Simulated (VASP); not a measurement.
# SrVO3 (Pm-3m) in VASP: a series of runs, part 3 of 3

VASP 6.6.1. Earlier steps stand in the parts before.

## (4) Single point, PBE (11.71 Å³/atom)

This run uses another cell than the first one, of 11.71 Å³/atom.

The input, INCAR:

```
SYSTEM = SrVO3
PREC     = Accurate       ! precision mode
ENCUT    = 520            ! plane-wave cutoff, eV
EDIFF    = 1E-6           ! SCF threshold, eV
ISMEAR   = 0              ! smearing method
SIGMA    = 0.05           ! smearing width, eV
LREAL    = .False.        ! projectors in reciprocal space
LASPH    = .True.         ! aspherical terms in the spheres
NELM     = 60             ! most SCF steps
ALGO     = Normal         ! electronic algorithm
ISIF     = 2              ! what is computed and relaxed
LWAVE    = .False.        ! write WAVECAR
LCHARG   = .False.        ! write CHGCAR
GGA      = PE             ! functional
NBANDS   = 28             ! bands
```

The input, KPOINTS:

```
regular mesh
0
Gamma
  8 8 8
  0 0 0
```

The input, POSCAR:

```
SrVO3
1.0
    3.8833959243      0.0000000000      0.0000000000
    0.0000000000      3.8833959243      0.0000000000
    0.0000000000      0.0000000000      3.8833959243
Sr V O
1 1 3
Direct
    0.5000000000      0.5000000000      0.5000000000
    0.0000000000      0.0000000000      0.0000000000
    0.5000000000      0.0000000000      0.0000000000
    0.0000000000      0.5000000000      0.0000000000
    0.0000000000      0.0000000000      0.5000000000
```

Potentials or basis: VASP PAW PBE potentials, release 64 (Sr_sv, V_sv, O).

The run is started by

```
$ cat potpaw_PBE.64/Sr_sv/POTCAR potpaw_PBE.64/V_sv/POTCAR potpaw_PBE.64/O/POTCAR > POTCAR
$ mpirun -np 1 vasp_std > vasp.out
```

OUTCAR:

```text
SYSTEM = SrVO3
   PREC = Accurate
   ENCUT = 520
   EDIFF = 1E-6
   ISMEAR = 0
   LREAL = .False.
   LASPH = .True.
   NELM = 60
   ISIF = 2
   GGA = PE

 ion  position               nearest neighbor table
   1  0.500  0.500  0.500-   3 2.75   4 2.75   5 2.75   3 2.75   4 2.75   3 2.75   5 2.75   3 2.75
                             4 2.75   5 2.75   4 2.75   5 2.75   2 3.36   2 3.36   2 3.36   2 3.36
   2  0.000  0.000  0.000-   3 1.94   4 1.94   5 1.94   5 1.94   4 1.94   3 1.94   1 3.36   1 3.36
                             1 3.36   1 3.36   1 3.36   1 3.36   1 3.36   1 3.36
   3  0.500  0.000  0.000-   2 1.94   2 1.94   1 2.75   1 2.75   1 2.75   1 2.75
   4  0.000  0.500  0.000-   2 1.94   2 1.94   1 2.75   1 2.75   1 2.75   1 2.75
   5  0.000  0.000  0.500-   2 1.94   2 1.94   1 2.75   1 2.75   1 2.75   1 2.75

  LATTYP: Found a simple cubic cell.
 ALAT       =     3.8833959243

  Lattice vectors:

 A1 = (   3.8833959243,   0.0000000000,   0.0000000000)
 A2 = (   0.0000000000,   3.8833959243,   0.0000000000)
 A3 = (   0.0000000000,   0.0000000000,   3.8833959243)

Analysis of symmetry for initial positions (statically):
=====================================================================
 Subroutine PRICEL returns:
 Original cell was already a primitive cell.

 Routine SETGRP: Setting up the symmetry group for a
 simple cubic supercell.

 Subroutine GETGRP returns: Found 48 space group operations
 (whereof 48 operations were pure point group operations)
 out of a pool of 48 trial point group operations.

The static configuration has the point symmetry O_h .

Analysis of symmetry for dynamics (positions and initial velocities):
=====================================================================
 Subroutine PRICEL returns:
 Original cell was already a primitive cell.

 Routine SETGRP: Setting up the symmetry group for a
 simple cubic supercell.

 Subroutine GETGRP returns: Found 48 space group operations
 (whereof 48 operations were pure point group operations)
 out of a pool of 48 trial point group operations.

The dynamic configuration has the point symmetry O_h .

 Subroutine INISYM returns: Found 48 space group operations
 (whereof 48 operations are pure point group operations),
 and found     1 'primitive' translations

----------------------------------------------------------------------------------------

                                     Primitive cell

  volume of cell :      58.5646

  direct lattice vectors                    reciprocal lattice vectors
     3.883395924  0.000000000  0.000000000     0.257506579  0.000000000  0.000000000
     0.000000000  3.883395924  0.000000000     0.000000000  0.257506579  0.000000000
     0.000000000  0.000000000  3.883395924     0.000000000  0.000000000  0.257506579

  length of vectors
     3.883395924  3.883395924  3.883395924     0.257506579  0.257506579  0.257506579

  position of ions in fractional coordinates (direct lattice)
     0.500000000  0.500000000  0.500000000
     0.000000000  0.000000000  0.000000000
     0.500000000  0.000000000  0.000000000
     0.000000000  0.500000000  0.000000000
     0.000000000  0.000000000  0.500000000

[... 31 lines left out ...]

 Found     35 irreducible k-points:

 Following reciprocal coordinates:
            Coordinates               Weight
  0.000000  0.000000  0.000000      1.000000
  0.125000  0.000000  0.000000      6.000000
  0.250000  0.000000  0.000000      6.000000
  0.375000  0.000000  0.000000      6.000000
  0.500000  0.000000  0.000000      3.000000
  0.125000  0.125000  0.000000     12.000000
[... 16 lines left out ...]
  0.375000  0.375000  0.125000     24.000000
  0.500000  0.375000  0.125000     24.000000
 [... further k-points ...]
   k-points           NKPTS =     35   k-points in BZ     NKDIM =     35   number of bands    NBANDS=     28
   number of dos      NEDOS =    301   number of ions     NIONS =      5
   total plane-waves  NPLWV =  27000
   dimension x,y,z NGX =    30 NGY =   30 NGZ =   30
   dimension x,y,z NGXF=    60 NGYF=   60 NGZF=   60
   ions per type =               1   1   3
   NGX,Y,Z   is equivalent  to a cutoff of  12.84, 12.84, 12.84 a.u.
   NGXF,Y,Z  is equivalent  to a cutoff of  25.69, 25.69, 25.69 a.u.
 SYSTEM =  SrVO3
   PREC   = accura    normal or accurate (medium, high low for compatibility)
   ISTART =      0    job   : 0-new  1-cont  2-samecut
   ICHARG =      2    charge: 1-file 2-atom 10-const
   ISPIN  =      1    spin polarized calculation?
   LNONCOLLINEAR =      F non collinear calculations
   LSORBIT =      F    spin-orbit coupling
   LASPH  =      T    aspherical Exc in radial PAW
   ENCUT  =  520.0 eV  38.22 Ry    6.18 a.u.   7.22  7.22  7.22*2*pi/ulx,y,z
   NELM   =     60;   NELMIN=  2; NELMDL= -5     # of ELM steps
   EDIFF  = 0.1E-05   stopping-criterion for ELM
   LREAL  =      F    real-space projection
   EDIFFG = 0.1E-04   stopping-criterion for IOM
   NSW    =      0    number of steps for IOM
   IBRION =     -1    ionic relax: 0-MD 1-quasi-New 2-CG
   NFREE  =      0    steps in history (QN), initial steepest desc. (CG)
   ISIF   =      2    stress and relaxation
   ISYM   =      2    0-nonsym 1-usesym 2-fastsym
   POTIM  = 0.5000    time-step for ionic-motion
   TEBEG  =    0.0;   TEEND  =   0.0 temperature during run
   PSTRESS=    0.0 pullay stress
   NELECT =      41.0000    total number of electrons
   NUPDOWN=      -1.0000    fix difference up-down
   EMIN   =  10.00;   EMAX   =-10.00  energy-range for DOS
   EFERMI =   0.00;   METHOD = LEGACY
   ISMEAR =     0;   SIGMA  =   0.05  broadening in eV -4-tet -1-fermi 0-gaus
   EFERMI_NEDOS =   21; number of points for ismear=-14 and -15
   IALGO  =     38    algorithm
   IMIX   =      4    mixing-type and parameters
     AMIX     =   0.40;   BMIX     =  1.00
     AMIX_MAG =   1.60;   BMIX_MAG =  1.00
  volume/ion in A,a.u.               =      11.71        79.04
  Fermi-wavevector in a.u.,A,eV,Ry     =   1.453643  2.746987 28.750174  2.113078
  Thomas-Fermi vector in A             =   2.570886
   LORBIT       =      0    0 simple, 1 ext, 2 COOP (PROOUT), +10 PAW based schemes
   GGA     = PE    functional components
   LHFCALC =     F    Hartree Fock is set to
   AEXX    =    0.0000 exact exchange contribution
   IVDW    =     0    specifies the selected vdW correction
   LEPSILON=     F    determine dielectric tensor
   LRPA    =     F    only Hartree local field effects (RPA)
 non-spin polarized calculation
 Gauss-broadening in eV      SIGMA  =   0.05
  energy-cutoff  :      520.00
  volume of cell :       58.56
 maximum number of plane-waves:      1600
 NGX is ok and might be reduce to    30
   NGX = 15   NGY = 15   NGZ = 15

 number of electron      41.0000018 magnetization

 Free energy of the ion-electron system (eV)
  ---------------------------------------------------
  ext. energy  EPLUGINS =         0.00000000
  ---------------------------------------------------
  free energy    TOTEN  =       -39.27124509 eV

  energy without entropy =      -39.26602809  energy(sigma->0) =      -39.26863659

 E-fermi :   6.0832     XC(G=0): -11.3955

 val. band max:        6.0328648284   @ k =   0.2500   0.2500   0.0000
 cond. band min:       6.0925350925   @ k =   0.2500   0.0000   0.0000
 fundamental gap:      0.0596702641
 Fermi energy:         6.0831784639

 k-point     1 :       0.0000    0.0000    0.0000
  band No.  band energies     occupation
      1     -59.9315      2.00000
      2     -33.7499      2.00000
      3     -33.7499      2.00000
      4     -33.7499      2.00000
      5     -28.6396      2.00000
      6     -13.6118      2.00000
[... 733 lines left out ...]
     27      12.3839      0.00000
     28      12.9248      0.00000

 [... further k-points ...]

------------------------ aborting loop because EDIFF is reached ----------------------------------------

  FORCE on cell =-STRESS in cart. coord.  units (eV):
  Direction    XX          YY          ZZ          XY          YZ          ZX
  --------------------------------------------------------------------------------------
  -------------------------------------------------------------------------------------
  Total       -0.9619748     -0.9619748     -0.9619748      0.0000000      0.0000000     -0.0000000
  in kB      -26.3171745    -26.3171745    -26.3171745      0.0000000      0.0000000     -0.0000000
  external PRESSURE =     -26.3171745 kB  Pullay stress =       0.0000000 kB

 VOLUME and BASIS-vectors are now :
 -----------------------------------------------------------------------------
  energy-cutoff  :      520.00
  volume of cell :       58.56
      direct lattice vectors                 reciprocal lattice vectors
     3.883395924  0.000000000  0.000000000     0.257506579  0.000000000  0.000000000
     0.000000000  3.883395924  0.000000000     0.000000000  0.257506579  0.000000000
     0.000000000  0.000000000  3.883395924     0.000000000  0.000000000  0.257506579

 POSITION                                       TOTAL-FORCE (eV/Angst)
 -----------------------------------------------------------------------------------
      1.94170      1.94170      1.94170         0.000000      0.000000      0.000000
      0.00000      0.00000      0.00000         0.000000      0.000000      0.000000
      1.94170      0.00000      0.00000         0.000000      0.000000      0.000000
      0.00000      1.94170      0.00000         0.000000      0.000000      0.000000
      0.00000      0.00000      1.94170         0.000000      0.000000      0.000000
 -----------------------------------------------------------------------------------
    total drift:                                0.000000     -0.000000      0.000000

  FREE ENERGIE OF THE ION-ELECTRON SYSTEM (eV)
  ---------------------------------------------------
  free  energy   TOTEN  =       -39.2712450885 eV

  energy  without entropy=      -39.2660280864  energy(sigma->0) =      -39.26863659
```

Wall time 52 s (1 thread of Intel Xeon Platinum 8488C (Sapphire Rapids), shared host); peak memory 0.2 GiB.

What came out:

| Property | Result |
| --- | --- |
| Free energy | -39.2712 eV |
| Pressure | -2.6 GPa |
| Band gap on the k mesh | zero (an odd number of electrons rules out a gap without spin polarisation) |

Caveat: an odd number of electrons without spin polarisation forces a metal; a magnetic or distorted state may lie lower; the run has no spin polarisation; semilocal functionals often make such compounds metallic where correlation or magnetic order opens a gap, which also shifts bond lengths. With open d or f shells a metallic result of PBE can be an artefact of self-interaction; +U or a hybrid may open a gap.

## (5) Single point, PBE (11.94 Å³/atom)

This run uses another cell than the first one, of 11.94 Å³/atom.

The input, INCAR:

```
ALGO = Normal
EDIFF = 1E-6
ENCUT = 520
GGA = PE
ISIF = 2
ISMEAR = 0
LASPH = T
LCHARG = T
LELF = T
LREAL = F
LVHAR = T
LWAVE = F
NBANDS = 28
NELM = 100
PREC = Accurate
SIGMA = 0.05
```

The input, KPOINTS:

```
k-points
0
Gamma
  8 8 8
```

POSCAR: that of step 4 with these lines changed.

```diff
@@ -2,5 +2,5 @@
 1.0
-    3.8833959243      0.0000000000      0.0000000000
-    0.0000000000      3.8833959243      0.0000000000
-    0.0000000000      0.0000000000      3.8833959243
+    3.9086134875      0.0000000000      0.0000000000
+    0.0000000000      3.9086134875      0.0000000000
+    0.0000000000      0.0000000000      3.9086134875
 Sr V O
```

Potentials or basis: VASP PAW PBE potentials, release 64 (Sr_sv, V_sv, O).

The run is started by

```
$ cat potpaw_PBE.64/Sr_sv/POTCAR potpaw_PBE.64/V_sv/POTCAR potpaw_PBE.64/O/POTCAR > POTCAR
$ mpirun -np 1 vasp_std > vasp.out
```

OUTCAR:

```text
EDIFF = 1E-6
   ENCUT = 520
   GGA = PE
   ISIF = 2
   ISMEAR = 0
   LASPH = T
   LREAL = F
   NELM = 100
   PREC = Accurate

 ion  position               nearest neighbor table
   1  0.500  0.500  0.500-   3 2.76   4 2.76   5 2.76   3 2.76   4 2.76   3 2.76   5 2.76   3 2.76
                             4 2.76   5 2.76   4 2.76   5 2.76   2 3.38   2 3.38   2 3.38   2 3.38
   2  0.000  0.000  0.000-   3 1.95   4 1.95   5 1.95   5 1.95   4 1.95   3 1.95   1 3.38   1 3.38
                             1 3.38   1 3.38   1 3.38   1 3.38   1 3.38   1 3.38
   3  0.500  0.000  0.000-   2 1.95   2 1.95   1 2.76   1 2.76   1 2.76   1 2.76
   4  0.000  0.500  0.000-   2 1.95   2 1.95   1 2.76   1 2.76   1 2.76   1 2.76
   5  0.000  0.000  0.500-   2 1.95   2 1.95   1 2.76   1 2.76   1 2.76   1 2.76

  LATTYP: Found a simple cubic cell.
 ALAT       =     3.9086134875

  Lattice vectors:

 A1 = (   3.9086134875,   0.0000000000,   0.0000000000)
 A2 = (   0.0000000000,   3.9086134875,   0.0000000000)
 A3 = (   0.0000000000,   0.0000000000,   3.9086134875)

Analysis of symmetry for initial positions (statically):
=====================================================================
 Subroutine PRICEL returns:
 Original cell was already a primitive cell.

 Routine SETGRP: Setting up the symmetry group for a
 simple cubic supercell.

 Subroutine GETGRP returns: Found 48 space group operations
 (whereof 48 operations were pure point group operations)
 out of a pool of 48 trial point group operations.

The static configuration has the point symmetry O_h .

Analysis of symmetry for dynamics (positions and initial velocities):
=====================================================================
 Subroutine PRICEL returns:
 Original cell was already a primitive cell.

 Routine SETGRP: Setting up the symmetry group for a
 simple cubic supercell.

[... 128 lines left out ...]
   IMIX   =      4    mixing-type and parameters
     AMIX     =   0.40;   BMIX     =  1.00
     AMIX_MAG =   1.60;   BMIX_MAG =  1.00
  volume/ion in A,a.u.               =      11.94        80.59
  Fermi-wavevector in a.u.,A,eV,Ry     =   1.444264  2.729264 28.380390  2.085900
  Thomas-Fermi vector in A             =   2.562579
   LORBIT       =      0    0 simple, 1 ext, 2 COOP (PROOUT), +10 PAW based schemes
   GGA     = PE    functional components
   LHFCALC =     F    Hartree Fock is set to
   AEXX    =    0.0000 exact exchange contribution
   IVDW    =     0    specifies the selected vdW correction
   LEPSILON=     F    determine dielectric tensor
   LRPA    =     F    only Hartree local field effects (RPA)
 non-spin polarized calculation
 Gauss-broadening in eV      SIGMA  =   0.05
  energy-cutoff  :      520.00
  volume of cell :       59.71
 maximum number of plane-waves:      1640
 NGX is ok and might be reduce to    30
   NGX = 15   NGY = 15   NGZ = 15

 number of electron      41.0000017 magnetization

 Free energy of the ion-electron system (eV)
  ---------------------------------------------------
  ext. energy  EPLUGINS =         0.00000000
  ---------------------------------------------------
  free energy    TOTEN  =       -39.24230305 eV

  energy without entropy =      -39.23699736  energy(sigma->0) =      -39.23965021

 E-fermi :   5.8670     XC(G=0): -11.2911

 val. band max:        5.8195986437   @ k =   0.2500   0.2500   0.0000
 cond. band min:       5.8773309835   @ k =   0.2500   0.0000   0.0000
 fundamental gap:      0.0577323398
 Fermi energy:         5.8669841603

 k-point     1 :       0.0000    0.0000    0.0000
  band No.  band energies     occupation
      1     -60.1488      2.00000
      2     -33.9580      2.00000
      3     -33.9580      2.00000
      4     -33.9580      2.00000
      5     -28.8613      2.00000
      6     -13.6928      2.00000
[... 733 lines left out ...]
     27      12.1308      0.00000
     28      12.6542      0.00000

 [... further k-points ...]

------------------------ aborting loop because EDIFF is reached ----------------------------------------

  FORCE on cell =-STRESS in cart. coord.  units (eV):
  Direction    XX          YY          ZZ          XY          YZ          ZX
  --------------------------------------------------------------------------------------
  -------------------------------------------------------------------------------------
  Total       -2.1540508     -2.1540508     -2.1540508     -0.0000000      0.0000000      0.0000000
  in kB      -57.7960756    -57.7960756    -57.7960756     -0.0000000      0.0000000      0.0000000
  external PRESSURE =     -57.7960756 kB  Pullay stress =       0.0000000 kB

 VOLUME and BASIS-vectors are now :
 -----------------------------------------------------------------------------
  energy-cutoff  :      520.00
  volume of cell :       59.71
      direct lattice vectors                 reciprocal lattice vectors
     3.908613487  0.000000000  0.000000000     0.255845200  0.000000000  0.000000000
     0.000000000  3.908613487  0.000000000     0.000000000  0.255845200  0.000000000
     0.000000000  0.000000000  3.908613487     0.000000000  0.000000000  0.255845200

 POSITION                                       TOTAL-FORCE (eV/Angst)
 -----------------------------------------------------------------------------------
      1.95431      1.95431      1.95431         0.000000      0.000000      0.000000
      0.00000      0.00000      0.00000         0.000000      0.000000      0.000000
      1.95431      0.00000      0.00000         0.000000      0.000000      0.000000
      0.00000      1.95431      0.00000         0.000000      0.000000      0.000000
      0.00000      0.00000      1.95431         0.000000      0.000000      0.000000
 -----------------------------------------------------------------------------------
    total drift:                                0.000000     -0.000000      0.000000

  FREE ENERGIE OF THE ION-ELECTRON SYSTEM (eV)
  ---------------------------------------------------
  free  energy   TOTEN  =       -39.2423030520 eV

  energy  without entropy=      -39.2369973615  energy(sigma->0) =      -39.23965021
```

stdout:

```text
POSCAR found type information on POSCAR SrV O
 POSCAR found :  3 types and       5 ions
 scaLAPACK will be used
 LDA part: xc-table for (Slater+PW92), standard interpolation
 POSCAR, INCAR and KPOINTS ok, starting setup
 FFT: planning ... GRIDC
 FFT: planning ... GRID_SOFT
 FFT: planning ... GRID
 WAVECAR not read
 entering main loop
```

It took 55 s on 1 thread of Intel Xeon Platinum 8488C (Sapphire Rapids), shared host; peak memory 0.21 GiB.

What came out:

| Quantity | Value |
| --- | --- |
| Free energy | -39.2423 eV |
| Pressure | -5.8 GPa |
| Band gap on the k mesh | zero (an odd number of electrons rules out a gap without spin polarisation) |

Caveat: the cell stands under tension; an odd number of electrons without spin polarisation forces a metal; a magnetic or distorted state may lie lower; the run has no spin polarisation; semilocal functionals often make such compounds metallic where correlation or magnetic order opens a gap, which also shifts bond lengths.

## (6) Overview

| cell | gap on the mesh (eV) | pressure (GPa) |
| --- | --- | --- |
| a = 3.806 Å, 5 atoms | none | 9.1 |
| a = 3.832 Å, 5 atoms | none | 4.8 |
| a = 3.883 Å, 5 atoms | none | -2.6 |
| a = 3.909 Å, 5 atoms | none | -5.8 |

Alike in all rows: task single point; level PBE; potentials or basis VASP PAW PBE potentials, release 64 (Sr_sv, V_sv, O); no spin polarisation; k mesh 8 × 8 × 8; cutoff (eV) 520; smearing gaussian 0.05 eV.

Caveats: an odd number of electrons without spin polarisation forces a metal; a magnetic or distorted state may lie lower; the run has no spin polarisation; semilocal functionals often make such compounds metallic where correlation or magnetic order opens a gap, which also shifts bond lengths; the cell stands under pressure (at least some runs); the cell stands under tension (at least some runs).

Total energies depend on the potentials used, so only differences within one code and one set of settings carry meaning.
